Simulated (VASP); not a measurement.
# AlNi (Pm-3m) in VASP: further runs

The runs below take AlNi through single point, with r2SCAN+rVV10.

Program: VASP 6.6.1. These are calculated values, not measurements. Logs are shortened: lines on timing, memory, paths and dates and some standing lists are left out, and cuts for length are marked.

## Step 1: The cell of the first run

The structure is cubic, space group Pm-3m (No. 221). Conventional cell: a = 2.857 Å, b = 2.857 Å, c = 2.857 Å, α = 90.00°, β = 90.00°, γ = 90.00°. Within 3.3 Å of Ni (site symmetry m-3m) lie 8 Al at 2.47 Å and 6 Ni at 2.86 Å. Al (site symmetry m-3m) has 8 Ni at 2.47 Å and 6 Al at 2.86 Å within 3.3 Å.

## Step 2: Single point, r2SCAN+rVV10

Input file POSCAR:

```
AlNi
1.0
    2.8572926615      0.0000000000      0.0000000000
    0.0000000000      2.8572926615      0.0000000000
    0.0000000000      0.0000000000      2.8572926615
Ni Al
1 1
Direct
    0.0000000000      0.0000000000      0.0000000000
    0.5000000000      0.5000000000      0.5000000000
```

Input file INCAR.step1:

```
ALGO = Normal
EDIFF = 1E-5
ENCUT = 660
GGA = PE
GGA_COMPAT = F
ISMEAR = 0
LASPH = T
LCHARG = F
LREAL = F
LWAVE = T
NBANDS = 14
NELM = 120
PREC = Accurate
SIGMA = 0.1
```

Input file INCAR.step2:

```
ALGO = Normal
BPARAM = 11.95
CPARAM = 0.0093
EDIFF = 1E-6
ENCUT = 660
GGA_COMPAT = F
ISIF = 2
ISMEAR = 0
ISTART = 1
IVDW_NL = 2
LASPH = T
LCHARG = F
LMIXTAU = T
LREAL = F
LUSE_VDW = T
LWAVE = F
METAGGA = R2SCAN
NBANDS = 14
NELM = 120
PREC = Accurate
SIGMA = 0.1
```

Input file KPOINTS:

```
k-points
0
Gamma
  14 14 14
```

Potentials or basis: VASP PAW PBE potentials, release 64 (Ni, Al).

Launch:

```sh
cat potpaw_PBE.64/Ni/POTCAR potpaw_PBE.64/Al/POTCAR > POTCAR
cp INCAR.step1 INCAR
mpirun -np 1 vasp_std > vasp.out
cp INCAR.step2 INCAR
mpirun -np 1 vasp_std > vasp.out
```

OUTCAR:

```text
BPARAM = 11.95
   EDIFF = 1E-6
   ENCUT = 660
   ISIF = 2
   ISMEAR = 0
   ISTART = 1
   IVDW_NL = 2
   LASPH = T
   LREAL = F
   METAGGA = R2SCAN
   NELM = 120
   PREC = Accurate

 ion  position               nearest neighbor table
   1  0.000  0.000  0.000-   2 2.47   2 2.47   2 2.47   2 2.47   2 2.47   2 2.47   2 2.47   2 2.47

   2  0.500  0.500  0.500-   1 2.47   1 2.47   1 2.47   1 2.47   1 2.47   1 2.47   1 2.47   1 2.47

  LATTYP: Found a simple cubic cell.
 ALAT       =     2.8572926615

  Lattice vectors:

 A1 = (   2.8572926615,   0.0000000000,   0.0000000000)
 A2 = (   0.0000000000,   2.8572926615,   0.0000000000)
 A3 = (   0.0000000000,   0.0000000000,   2.8572926615)

Analysis of symmetry for initial positions (statically):
=====================================================================
 Subroutine PRICEL returns:
 Original cell was already a primitive cell.

 Routine SETGRP: Setting up the symmetry group for a
 simple cubic supercell.

 Subroutine GETGRP returns: Found 48 space group operations
 (whereof 48 operations were pure point group operations)
 out of a pool of 48 trial point group operations.

The static configuration has the point symmetry O_h .

Analysis of symmetry for dynamics (positions and initial velocities):
=====================================================================
 Subroutine PRICEL returns:
 Original cell was already a primitive cell.

 Routine SETGRP: Setting up the symmetry group for a
 simple cubic supercell.

 Subroutine GETGRP returns: Found 48 space group operations
 (whereof 48 operations were pure point group operations)
 out of a pool of 48 trial point group operations.

The dynamic configuration has the point symmetry O_h .

 Subroutine INISYM returns: Found 48 space group operations
 (whereof 48 operations are pure point group operations),
 and found     1 'primitive' translations

----------------------------------------------------------------------------------------

                                     Primitive cell

  volume of cell :      23.3273

  direct lattice vectors                    reciprocal lattice vectors
     2.857292661  0.000000000  0.000000000     0.349981650  0.000000000  0.000000000
     0.000000000  2.857292661  0.000000000     0.000000000  0.349981650  0.000000000
     0.000000000  0.000000000  2.857292661     0.000000000  0.000000000  0.349981650

  length of vectors
     2.857292661  2.857292661  2.857292661     0.349981650  0.349981650  0.349981650

  position of ions in fractional coordinates (direct lattice)
     0.000000000  0.000000000  0.000000000
     0.500000000  0.500000000  0.500000000

  ion indices of the primitive-cell ions
   primitive index   ion index
                 1           1
                 2           2

----------------------------------------------------------------------------------------

 KPOINTS: k-points

Automatic generation of k-mesh.
 Grid dimensions read from file:
 generate k-points for:   14   14   14

 Generating k-lattice:

  Cartesian coordinates                     Fractional coordinates (reciprocal lattice)
     0.024998689  0.000000000  0.000000000     0.071428571  0.000000000  0.000000000
     0.000000000  0.024998689  0.000000000     0.000000000  0.071428571  0.000000000
     0.000000000  0.000000000  0.024998689     0.000000000  0.000000000  0.071428571

  Length of vectors
     0.024998689  0.024998689  0.024998689

  Shift w.r.t. Gamma in fractional coordinates (k-lattice)
     0.000000000  0.000000000  0.000000000

 Subroutine IBZKPT returns following result:
 ===========================================

 Found    120 irreducible k-points:

 Following reciprocal coordinates:
            Coordinates               Weight
  0.000000  0.000000  0.000000      1.000000
  0.071429  0.000000  0.000000      6.000000
  0.142857  0.000000  0.000000      6.000000
  0.214286  0.000000  0.000000      6.000000
  0.285714  0.000000  0.000000      6.000000
  0.357143  0.000000  0.000000      6.000000
[... 16 lines left out ...]
  0.285714  0.214286  0.000000     24.000000
  0.357143  0.214286  0.000000     24.000000
 [... further k-points ...]
   k-points           NKPTS =    120   k-points in BZ     NKDIM =    120   number of bands    NBANDS=     14
   number of dos      NEDOS =    301   number of ions     NIONS =      2
   total plane-waves  NPLWV =  13824
   dimension x,y,z NGX =    24 NGY =   24 NGZ =   24
   dimension x,y,z NGXF=    48 NGYF=   48 NGZF=   48
   ions per type =               1   1
   NGX,Y,Z   is equivalent  to a cutoff of  13.96, 13.96, 13.96 a.u.
   NGXF,Y,Z  is equivalent  to a cutoff of  27.93, 27.93, 27.93 a.u.
 SYSTEM =  unknown system
   PREC   = accura    normal or accurate (medium, high low for compatibility)
   ISTART =      1    job   : 0-new  1-cont  2-samecut
   ICHARG =      0    charge: 1-file 2-atom 10-const
   ISPIN  =      1    spin polarized calculation?
   LNONCOLLINEAR =      F non collinear calculations
   LSORBIT =      F    spin-orbit coupling
   LASPH  =      T    aspherical Exc in radial PAW
   ENCUT  =  660.0 eV  48.51 Ry    6.96 a.u.   5.99  5.99  5.99*2*pi/ulx,y,z
   NELM   =    120;   NELMIN=  2; NELMDL=  0     # of ELM steps
   EDIFF  = 0.1E-05   stopping-criterion for ELM
   LREAL  =      F    real-space projection
   EDIFFG = 0.1E-04   stopping-criterion for IOM
   NSW    =      0    number of steps for IOM
   IBRION =     -1    ionic relax: 0-MD 1-quasi-New 2-CG
   NFREE  =      0    steps in history (QN), initial steepest desc. (CG)
   ISIF   =      2    stress and relaxation
   ISYM   =      2    0-nonsym 1-usesym 2-fastsym
   POTIM  = 0.5000    time-step for ionic-motion
   TEBEG  =    0.0;   TEEND  =   0.0 temperature during run
   PSTRESS=    0.0 pullay stress
   NELECT =      13.0000    total number of electrons
   NUPDOWN=      -1.0000    fix difference up-down
   EMIN   =  10.00;   EMAX   =-10.00  energy-range for DOS
   EFERMI =   0.00;   METHOD = LEGACY
   ISMEAR =     0;   SIGMA  =   0.10  broadening in eV -4-tet -1-fermi 0-gaus
   EFERMI_NEDOS =   21; number of points for ismear=-14 and -15
   IALGO  =     38    algorithm
   IMIX   =      4    mixing-type and parameters
     AMIX     =   0.40;   BMIX     =  1.00
     AMIX_MAG =   1.60;   BMIX_MAG =  1.00
  volume/ion in A,a.u.               =      11.66        78.71
  Fermi-wavevector in a.u.,A,eV,Ry     =   1.347208  2.545853 24.694147  1.814969
  Thomas-Fermi vector in A             =   2.474977
   LORBIT       =      0    0 simple, 1 ext, 2 COOP (PROOUT), +10 PAW based schemes
   METAGGA = R2SCAN    functional components
   LHFCALC =     F    Hartree Fock is set to
   AEXX    =    0.0000 exact exchange contribution
   IVDW_NL    =     2    kernel type
   BPARAM     =11.9500
   IVDW    =     0    specifies the selected vdW correction
   LEPSILON=     F    determine dielectric tensor
   LRPA    =     F    only Hartree local field effects (RPA)
 non-spin polarized calculation
 Gauss-broadening in eV      SIGMA  =   0.10
  energy-cutoff  :      660.00
  volume of cell :       23.33
 maximum number of plane-waves:       919
 NGX is ok and might be reduce to    24

 number of electron      13.0000008 magnetization

 Free energy of the ion-electron system (eV)
  ---------------------------------------------------
  ext. energy  EPLUGINS =         0.00000000
  ---------------------------------------------------
  free energy    TOTEN  =       -19.75309427 eV

  energy without entropy =      -19.74800517  energy(sigma->0) =      -19.75054972

 E-fermi :  10.1737     XC(G=0): -13.1608

 val. band max:       10.1523957048   @ k =   0.5000   0.5000   0.2857
 cond. band min:      10.1807864317   @ k =   0.3571   0.2143   0.0714
 fundamental gap:      0.0283907269
 Fermi energy:        10.1736688617

 k-point     1 :       0.0000    0.0000    0.0000
  band No.  band energies     occupation
      1      -1.7055      2.00000
      2       6.7358      2.00000
      3       6.7358      2.00000
      4       8.5509      2.00000
      5       8.5509      2.00000
      6       8.5509      2.00000
      7      16.2016      0.00000
      8      16.2016      0.00000
      9      16.2016      0.00000
     10      18.6786      0.00000
     11      18.6786      0.00000
     12      25.6978      0.00000
     13      32.5298      0.00000
     14      32.5298      0.00000

 k-point     2 :       0.0714    0.0000    0.0000
  band No.  band energies     occupation
      1      -1.6047      2.00000
      2       6.7266      2.00000
      3       6.7605      2.00000
      4       8.5074      2.00000
      5       8.5074      2.00000
      6       8.5555      2.00000
      7      15.1017      0.00000
      8      16.3333      0.00000
      9      16.3333      0.00000
     10      18.6857      0.00000
     11      19.7011      0.00000
     12      26.0270      0.00000
     13      31.4103      0.00000
     14      31.4103      0.00000

 k-point     3 :       0.1429    0.0000    0.0000
  band No.  band energies     occupation
      1      -1.3040      2.00000
      2       6.6735      2.00000
      3       6.8308      2.00000
      4       8.3900      2.00000
      5       8.3900      2.00000
      6       8.5685      2.00000
      7      13.3788      0.00000
      8      16.7163      0.00000
      9      16.7163      0.00000
     10      18.7066      0.00000
     11      21.1577      0.00000
     12      27.0645      0.00000
     13      29.5857      0.00000
     14      29.5857      0.00000
[... 324 lines left out ...]
 k-point    23 :       0.2857    0.2143    0.0000
  band No.  band energies     occupation
      1       0.7240      2.00000
      2       6.3724      2.00000
      3       6.9516      2.00000
      4       7.7751      2.00000
      5       8.1149      2.00000
      6       8.3232      2.00000
      7      10.9586      0.00000
      8      13.6090      0.00000
      9      19.1626      0.00000
     10      19.6605      0.00000
     11      22.6807      0.00000
     12      26.6619      0.00000
     13      27.1589      0.00000
     14      28.7753      0.00000

 k-point    24 :       0.3571    0.2143    0.0000
  band No.  band energies     occupation
      1       1.5468      2.00000
      2       5.6506      2.00000
      3       7.1399      2.00000
      4       7.7213      2.00000
      5       7.9852      2.00000
      6       8.3442      2.00000
      7      10.1150      1.59293
      8      14.2624      0.00000
      9      18.5436      0.00000
     10      20.0848      0.00000
     11      22.6708      0.00000
     12      25.1012      0.00000
     13      27.4466      0.00000
     14      29.1403      0.00000

 [... further k-points ...]

------------------------ aborting loop because EDIFF is reached ----------------------------------------

  FORCE on cell =-STRESS in cart. coord.  units (eV):
  Direction    XX          YY          ZZ          XY          YZ          ZX
  --------------------------------------------------------------------------------------
  -------------------------------------------------------------------------------------
  Total       -0.0178596     -0.0178596     -0.0178596      0.0000000     -0.0000000     -0.0000000
  in kB       -1.2266429     -1.2266429     -1.2266429      0.0000000     -0.0000000     -0.0000000
  external PRESSURE =      -1.2266429 kB  Pullay stress =       0.0000000 kB

 VOLUME and BASIS-vectors are now :
 -----------------------------------------------------------------------------
  energy-cutoff  :      660.00
  volume of cell :       23.33
      direct lattice vectors                 reciprocal lattice vectors
     2.857292661  0.000000000  0.000000000     0.349981650  0.000000000  0.000000000
     0.000000000  2.857292661  0.000000000     0.000000000  0.349981650  0.000000000
     0.000000000  0.000000000  2.857292661     0.000000000  0.000000000  0.349981650

 POSITION                                       TOTAL-FORCE (eV/Angst)
 -----------------------------------------------------------------------------------
      0.00000      0.00000      0.00000         0.000000      0.000000      0.000000
      1.42865      1.42865      1.42865         0.000000      0.000000      0.000000
 -----------------------------------------------------------------------------------
    total drift:                                0.000000      0.000000      0.000000

  FREE ENERGIE OF THE ION-ELECTRON SYSTEM (eV)
  ---------------------------------------------------
  free  energy   TOTEN  =       -19.7530942714 eV

  energy  without entropy=      -19.7480051717  energy(sigma->0) =      -19.75054972
```

Run time: 1.7 min. Hardware: 1 thread of Intel Xeon 8481C, shared host; peak memory 0.26 GiB.

Results:

```
Free energy            : -19.7531 eV
Pressure               : -0.1 GPa
Band gap on the k mesh : zero (an odd number of electrons rules out a gap without spin polarisation)
```

Caveat: the PAW data sets were made with another functional, which shifts forces and pressure a little. Spin polarisation is off, so any magnetic state and its effect on volume and gap are missing.

(Continued in part 2 of 2.)

The gap in the log of VASP goes by the Fermi energy; the results here count the filled bands.